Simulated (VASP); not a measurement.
# B2C3 (P4/mbm) in VASP: single point with PBE

Aim: the single point of B2C3 with PBE.

All numbers are computed with VASP 6.6.1; they aren't measurements. Logs are shortened: lines on timing, memory, paths and dates and some standing lists are left out, and cuts for length are marked.

**1. The cell of the first run**

It takes space group P4/mbm (No. 127, tetragonal). Conventional cell: a = 5.166 Å, b = 5.166 Å, c = 2.813 Å, α = 90.00°, β = 90.00°, γ = 90.00°. Within 2.1 Å of B (site symmetry m2m) lie 4 C at 1.56 to 1.88 Å. C (site symmetry 4/m) has 4 B at 1.88 Å and 8 C at 2.57 Å within 2.6 Å. C (site symmetry m2m) has 1 C at 1.38 Å and 2 B at 1.56 Å within 1.8 Å.

**2. Single point, PBE**

The input, INCAR:

```
PREC = Accurate
ENCUT = 600
EDIFF = 1E-6
ISMEAR = 0
SIGMA = 0.1
LREAL = F
LASPH = T
NELM = 120
ALGO = Normal
ISIF = 2
LWAVE = F
LCHARG = T
GGA = PE
LELF = T
LVHAR = T
NBANDS = 29
GGA_COMPAT = F
```

The input, KPOINTS:

```
regular mesh
0
Gamma
  4 4 6
```

The input, POSCAR:

```
B2C3
1.0
    5.1655123107      0.0000000000      0.0000000000
    0.0000000000      5.1655123107      0.0000000000
    0.0000000000      0.0000000000      2.8133030378
B C
4 6
Direct
    0.3119943268      0.8119943268      0.0000000000
    0.1880056732      0.3119943268      0.0000000000
    0.6880056732      0.1880056732      0.0000000000
    0.8119943268      0.6880056732      0.0000000000
    0.0000000000      0.0000000000      0.0000000000
    0.5000000000      0.5000000000      0.0000000000
    0.4055532423      0.9055532423      0.5000000000
    0.0944467577      0.4055532423      0.5000000000
    0.5944467577      0.0944467577      0.5000000000
    0.9055532423      0.5944467577      0.5000000000
```

Potentials or basis: VASP PAW PBE potentials, release 64 (B, C).

Launch:

```console
$ cat potpaw_PBE.64/B/POTCAR potpaw_PBE.64/C/POTCAR > POTCAR
$ mpirun -np 1 vasp_std > vasp.out
```

OUTCAR:

```text
PREC = Accurate
   ENCUT = 600
   EDIFF = 1E-6
   ISMEAR = 0
   LREAL = F
   LASPH = T
   NELM = 120
   ISIF = 2
   GGA = PE

 ion  position               nearest neighbor table
   1  0.312  0.812  0.000-   7 1.56   7 1.56   5 1.88   6 1.88
   2  0.188  0.312  0.000-   8 1.56   8 1.56   5 1.88   6 1.88
   3  0.688  0.188  0.000-   9 1.56   9 1.56   5 1.88   6 1.88
   4  0.812  0.688  0.000-  10 1.56  10 1.56   5 1.88   6 1.88
   5  0.000  0.000  0.000-   1 1.88   2 1.88   3 1.88   4 1.88
   6  0.500  0.500  0.000-   1 1.88   2 1.88   3 1.88   4 1.88
   7  0.406  0.906  0.500-   9 1.38   1 1.56   1 1.56
   8  0.094  0.406  0.500-  10 1.38   2 1.56   2 1.56
   9  0.594  0.094  0.500-   7 1.38   3 1.56   3 1.56
  10  0.906  0.594  0.500-   8 1.38   4 1.56   4 1.56

  LATTYP: Found a simple tetragonal cell.
 ALAT       =     5.1655123107
 C/A-ratio  =     0.5446319491

  Lattice vectors:

 A1 = (   5.1655123107,   0.0000000000,   0.0000000000)
 A2 = (   0.0000000000,   5.1655123107,   0.0000000000)
 A3 = (   0.0000000000,   0.0000000000,   2.8133030378)

Analysis of symmetry for initial positions (statically):
=====================================================================
 Subroutine PRICEL returns:
 Original cell was already a primitive cell.

 Routine SETGRP: Setting up the symmetry group for a
 simple tetragonal supercell.

 Subroutine GETGRP returns: Found 16 space group operations
 (whereof  8 operations were pure point group operations)
 out of a pool of 16 trial point group operations.

The static configuration has the point symmetry C_4h.
 The point group associated with its full space group is D_4h.

Analysis of symmetry for dynamics (positions and initial velocities):
=====================================================================
 Subroutine PRICEL returns:
 Original cell was already a primitive cell.

 Routine SETGRP: Setting up the symmetry group for a
 simple tetragonal supercell.

 Subroutine GETGRP returns: Found 16 space group operations
 (whereof  8 operations were pure point group operations)
 out of a pool of 16 trial point group operations.

The dynamic configuration has the point symmetry C_4h.
 The point group associated with its full space group is D_4h.

 Subroutine INISYM returns: Found 16 space group operations
 (whereof  8 operations are pure point group operations),
 and found     1 'primitive' translations

----------------------------------------------------------------------------------------

                                     Primitive cell

  volume of cell :      75.0660

  direct lattice vectors                    reciprocal lattice vectors
     5.165512311  0.000000000  0.000000000     0.193591640  0.000000000  0.000000000
     0.000000000  5.165512311  0.000000000     0.000000000  0.193591640  0.000000000
     0.000000000  0.000000000  2.813303038     0.000000000  0.000000000  0.355454065

  length of vectors
     5.165512311  5.165512311  2.813303038     0.193591640  0.193591640  0.355454065

  position of ions in fractional coordinates (direct lattice)
     0.311994327  0.811994327  0.000000000
     0.188005673  0.311994327  0.000000000
     0.688005673  0.188005673  0.000000000
     0.811994327  0.688005673  0.000000000
     0.000000000  0.000000000  0.000000000
     0.500000000  0.500000000  0.000000000
     0.405553242  0.905553242  0.500000000
     0.094446758  0.405553242  0.500000000
     0.594446758  0.094446758  0.500000000
     0.905553242  0.594446758  0.500000000

  ion indices of the primitive-cell ions
   primitive index   ion index
                 1           1
                 2           2
                 3           3
                 4           4
                 5           5
                 6           6
                 7           7
                 8           8
                 9           9
                10          10

----------------------------------------------------------------------------------------

 KPOINTS: regular mesh

Automatic generation of k-mesh.
 Grid dimensions read from file:
 generate k-points for:    4    4    6

 Generating k-lattice:

  Cartesian coordinates                     Fractional coordinates (reciprocal lattice)
     0.048397910  0.000000000  0.000000000     0.250000000  0.000000000  0.000000000
     0.000000000  0.048397910  0.000000000     0.000000000  0.250000000  0.000000000
     0.000000000  0.000000000  0.059242344     0.000000000  0.000000000  0.166666667

  Length of vectors
     0.048397910  0.048397910  0.059242344

  Shift w.r.t. Gamma in fractional coordinates (k-lattice)
     0.000000000  0.000000000  0.000000000

 Subroutine IBZKPT returns following result:
 ===========================================

 Found     24 irreducible k-points:

 Following reciprocal coordinates:
            Coordinates               Weight
  0.000000  0.000000  0.000000      1.000000
  0.250000  0.000000  0.000000      4.000000
  0.500000  0.000000  0.000000      2.000000
  0.250000  0.250000  0.000000      4.000000
  0.500000  0.250000  0.000000      4.000000
  0.500000  0.500000  0.000000      1.000000
[... 16 lines left out ...]
  0.500000  0.250000  0.500000      4.000000
  0.500000  0.500000  0.500000      1.000000
   k-points           NKPTS =     24   k-points in BZ     NKDIM =     24   number of bands    NBANDS=     29
   number of dos      NEDOS =    301   number of ions     NIONS =     10
   total plane-waves  NPLWV =  42336
   dimension x,y,z NGX =    42 NGY =   42 NGZ =   24
   dimension x,y,z NGXF=    84 NGYF=   84 NGZF=   48
   ions per type =               4   6
   NGX,Y,Z   is equivalent  to a cutoff of  13.52, 13.52, 14.18 a.u.
   NGXF,Y,Z  is equivalent  to a cutoff of  27.03, 27.03, 28.36 a.u.
 SYSTEM =  unknown system
   PREC   = accura    normal or accurate (medium, high low for compatibility)
   ISTART =      0    job   : 0-new  1-cont  2-samecut
   ICHARG =      2    charge: 1-file 2-atom 10-const
   ISPIN  =      1    spin polarized calculation?
   LNONCOLLINEAR =      F non collinear calculations
   LSORBIT =      F    spin-orbit coupling
   LASPH  =      T    aspherical Exc in radial PAW
   ENCUT  =  600.0 eV  44.10 Ry    6.64 a.u.  10.32 10.32  5.62*2*pi/ulx,y,z
   NELM   =    120;   NELMIN=  2; NELMDL= -5     # of ELM steps
   EDIFF  = 0.1E-05   stopping-criterion for ELM
   LREAL  =      F    real-space projection
   EDIFFG = 0.1E-04   stopping-criterion for IOM
   NSW    =      0    number of steps for IOM
   IBRION =     -1    ionic relax: 0-MD 1-quasi-New 2-CG
   NFREE  =      0    steps in history (QN), initial steepest desc. (CG)
   ISIF   =      2    stress and relaxation
   ISYM   =      2    0-nonsym 1-usesym 2-fastsym
   POTIM  = 0.5000    time-step for ionic-motion
   TEBEG  =    0.0;   TEEND  =   0.0 temperature during run
   PSTRESS=    0.0 pullay stress
   NELECT =      36.0000    total number of electrons
   NUPDOWN=      -1.0000    fix difference up-down
   EMIN   =  10.00;   EMAX   =-10.00  energy-range for DOS
   EFERMI =   0.00;   METHOD = LEGACY
   ISMEAR =     0;   SIGMA  =   0.10  broadening in eV -4-tet -1-fermi 0-gaus
   EFERMI_NEDOS =   21; number of points for ismear=-14 and -15
   IALGO  =     38    algorithm
   IMIX   =      4    mixing-type and parameters
     AMIX     =   0.40;   BMIX     =  1.00
     AMIX_MAG =   1.60;   BMIX_MAG =  1.00
  volume/ion in A,a.u.               =       7.51        50.66
  Fermi-wavevector in a.u.,A,eV,Ry     =   1.281429  2.421550 22.341588  1.642060
  Thomas-Fermi vector in A             =   2.413799
   LORBIT       =      0    0 simple, 1 ext, 2 COOP (PROOUT), +10 PAW based schemes
   GGA     = PE    functional components
   LHFCALC =     F    Hartree Fock is set to
   AEXX    =    0.0000 exact exchange contribution
   IVDW    =     0    specifies the selected vdW correction
   LEPSILON=     F    determine dielectric tensor
   LRPA    =     F    only Hartree local field effects (RPA)
 non-spin polarized calculation
 Gauss-broadening in eV      SIGMA  =   0.10
  energy-cutoff  :      600.00
  volume of cell :       75.07
 maximum number of plane-waves:      2540
 NGX is ok and might be reduce to    42
   NGX = 21   NGY = 21   NGZ = 11

 number of electron      36.0000002 magnetization

 Free energy of the ion-electron system (eV)
  ---------------------------------------------------
  ext. energy  EPLUGINS =         0.00000000
  ---------------------------------------------------
  free energy    TOTEN  =       -69.19966832 eV

  energy without entropy =      -69.19326125  energy(sigma->0) =      -69.19646479

 E-fermi :   5.9653     XC(G=0): -11.7744

 val. band max:        5.8985454050   @ k =   0.2500   0.0000   0.3333
 cond. band min:       6.1141394392   @ k =   0.2500   0.0000   0.1667
 fundamental gap:      0.2155940342
 Fermi energy:         5.9653076024

 k-point     1 :       0.0000    0.0000    0.0000
  band No.  band energies     occupation
      1     -11.3367      2.00000
      2      -9.3969      2.00000
      3      -6.1296      2.00000
      4      -5.7033      2.00000
      5      -5.7033      2.00000
      6      -4.7979      2.00000
[... 21 lines left out ...]
     28      14.2390      0.00000
     29      15.3083      0.00000

 k-point     2 :       0.2500    0.0000    0.0000
  band No.  band energies     occupation
      1     -11.1081      2.00000
      2      -9.7187      2.00000
      3      -6.8537      2.00000
      4      -5.9511      2.00000
      5      -4.9027      2.00000
      6      -4.3450      2.00000
[... 696 lines left out ...]
 k-point    24 :       0.5000    0.5000    0.5000
  band No.  band energies     occupation
      1      -8.1056      2.00000
      2      -8.1056      2.00000
      3      -5.4772      2.00000
      4      -5.4772      2.00000
      5      -4.6779      2.00000
      6      -4.6779      2.00000
[... 21 lines left out ...]
     28      13.1709      0.00000
     29      16.9625      0.00000

------------------------ aborting loop because EDIFF is reached ----------------------------------------

  FORCE on cell =-STRESS in cart. coord.  units (eV):
  Direction    XX          YY          ZZ          XY          YZ          ZX
  --------------------------------------------------------------------------------------
  -------------------------------------------------------------------------------------
  Total       -0.0096813     -0.0096813      0.0823362      0.0000000      0.0000000     -0.0000000
  in kB       -0.2066336     -0.2066336      1.7573491      0.0000000      0.0000000     -0.0000000
  external PRESSURE =       0.4480273 kB  Pullay stress =       0.0000000 kB

 VOLUME and BASIS-vectors are now :
 -----------------------------------------------------------------------------
  energy-cutoff  :      600.00
  volume of cell :       75.07
      direct lattice vectors                 reciprocal lattice vectors
     5.165512311  0.000000000  0.000000000     0.193591640  0.000000000  0.000000000
     0.000000000  5.165512311  0.000000000     0.000000000  0.193591640  0.000000000
     0.000000000  0.000000000  2.813303038     0.000000000  0.000000000  0.355454065

 POSITION                                       TOTAL-FORCE (eV/Angst)
 -----------------------------------------------------------------------------------
      1.61161      4.19437      0.00000        -0.009418     -0.009418     -0.000000
      0.97115      1.61161      0.00000         0.009418     -0.009418     -0.000000
      3.55390      0.97115      0.00000         0.009418      0.009418     -0.000000
      4.19437      3.55390      0.00000        -0.009418      0.009418      0.000000
      0.00000      0.00000      0.00000         0.000000      0.000000     -0.000000
      2.58276      2.58276      0.00000         0.000000      0.000000     -0.000000
      2.09489      4.67765      1.40665        -0.036880     -0.036880     -0.000000
      0.48787      2.09489      1.40665         0.036880     -0.036880     -0.000000
      3.07062      0.48787      1.40665         0.036880      0.036880      0.000000
      4.67765      3.07062      1.40665        -0.036880      0.036880      0.000000
 -----------------------------------------------------------------------------------
    total drift:                               -0.000000      0.000000      0.000000

  FREE ENERGIE OF THE ION-ELECTRON SYSTEM (eV)
  ---------------------------------------------------
  free  energy   TOTEN  =       -69.1996683182 eV

  energy  without entropy=      -69.1932612543  energy(sigma->0) =      -69.19646479
```

Wall time 1.9 min (1 thread of Intel Xeon 8481C, shared host); peak memory 0.21 GiB.

Results:

```
Free energy            : -69.1997 eV
Pressure               : 0.0 GPa
Largest force          : 0.052 eV/Å
Band gap on the k mesh : zero (bands 18 and 19 overlap by 1.51 eV)
```

Forces in eV/Å, atoms in the order of the input:
```
B   -0.009 -0.009  0.000
B    0.009 -0.009  0.000
B    0.009  0.009  0.000
B   -0.009  0.009  0.000
C    0.000  0.000  0.000
C    0.000  0.000  0.000
C   -0.037 -0.037  0.000
C    0.037 -0.037  0.000
C    0.037  0.037  0.000
C   -0.037  0.037  0.000
```

Caveat: the k points lie up to 0.37 Å⁻¹ apart, too coarse for converged energies and pressures of a metal.

The gap in the log of VASP goes by the Fermi energy; the results here count the filled bands.